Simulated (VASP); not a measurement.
Write the native input for VASP 6.6.1 that does the following.

- Task: single point
- Functional: PBE
- Potentials or basis: VASP PAW PBE potentials, release 64 (Fe, O)
- Cutoff: 520 eV
- k mesh: 46 × 46 × 46
- Occupations: fermi-dirac, width 0.0612256 eV
- Spin: no spin polarisation
- Dipole correction: no
- Further INCAR settings: ALGO = Normal; EDIFF = 1e-06; NBANDS = 14

The structure of FeO (rock salt type) lies in POSCAR:

```
FeO
1.0
    0.0000000000      2.0044722953      2.0044722953
    2.0044722953      0.0000000000      2.0044722953
    2.0044722953      2.0044722953      0.0000000000
Fe O
1 1
Direct
    0.0000000000      0.0000000000      0.0000000000
    0.5000000000      0.5000000000      0.5000000000
```

The input as run:

INCAR

```
PREC = Accurate
ENCUT = 520
EDIFF = 1E-6
ISMEAR = -1
SIGMA = 0.06122561905347299
LREAL = F
LASPH = T
NELM = 80
ALGO = Normal
ISIF = 2
LWAVE = F
LCHARG = F
GGA = PE
NBANDS = 14
```

KPOINTS

```
Automatic mesh
0
Gamma
  46 46 46
```

Potentials or basis: VASP PAW PBE potentials, release 64 (Fe, O).

Run with:

```sh
$ cat potpaw_PBE.64/Fe/POTCAR potpaw_PBE.64/O/POTCAR > POTCAR
$ mpirun -np 1 vasp_std > vasp.out
```

Results of the run:

```json
{
 "Pressure": "18.9 GPa",
 "Band gap on the k mesh": "zero (bands 7 and 8 overlap by 1.22 eV)"
}
```

Caveat: the cell stands under pressure; the run has no spin polarisation; semilocal functionals often make such compounds metallic where correlation or magnetic order opens a gap, which also shifts bond lengths.

It took 2.9 min on 1 thread of Intel(R) Xeon(R) 6975P-C (Granite Rapids), with other jobs on the host, peak memory 0.66 GiB.
